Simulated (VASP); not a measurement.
Wanted: the native input for a VASP 6.6.1 run.

```
Task                   : single point
Functional             : RPBE
Potentials or basis    : VASP PAW PBE potentials, release 64 (Co)
Cutoff                 : 520 eV
k mesh                 : 9 × 9 × 13
Occupations            : fermi-dirac, width 0.1 eV
Spin                   : no spin polarisation
Dipole correction      : no
Further INCAR settings : ALGO = Normal; EDIFF = 1e-07; NBANDS = 20
```

The structure of Co lies in POSCAR:

```
Co
1.0
    3.9408576060      0.0000000000      0.0000000000
   -1.9704288030      3.4128827994      0.0000000000
    0.0000000000      0.0000000000      2.4167129758
Co
3
Direct
    0.0000000000      0.0000000000      0.0000000000
    0.3333333333      0.6666666667      0.5000000000
    0.6666666667      0.3333333333      0.5000000000
```

One way to write it, as run:

INCAR

```
PREC     = Accurate       # precision mode
ENCUT    = 520            # plane-wave cutoff, eV
EDIFF    = 1E-7           # SCF threshold, eV
ISMEAR   = -1             # smearing method
SIGMA    = 0.1            # smearing width, eV
LREAL    = F              # projectors in reciprocal space
LASPH    = T              # aspherical terms in the spheres
NELM     = 60             # most SCF steps
ALGO     = Normal         # electronic algorithm
ISIF     = 2              # what is computed and relaxed
LWAVE    = F              # write WAVECAR
LCHARG   = F              # write CHGCAR
GGA      = RP             # functional
NBANDS   = 20             # bands
```

KPOINTS

```
regular mesh
0
Gamma
  9 9 13
```

Potentials or basis: VASP PAW PBE potentials, release 64 (Co).

Run with:

```console
$ cat potpaw_PBE.64/Co/POTCAR > POTCAR
$ mpirun -np 1 vasp_std > vasp.out
```

Results of the run:

```
Pressure : -0.5 GPa
```

Caveat: the PAW data sets were made with another functional, which shifts forces and pressure a little; the run has no spin polarisation.

Wall time 26 s on 1 thread of Intel(R) Xeon(R) 6975P-C (Granite Rapids), on a shared host, peak memory 0.16 GiB.
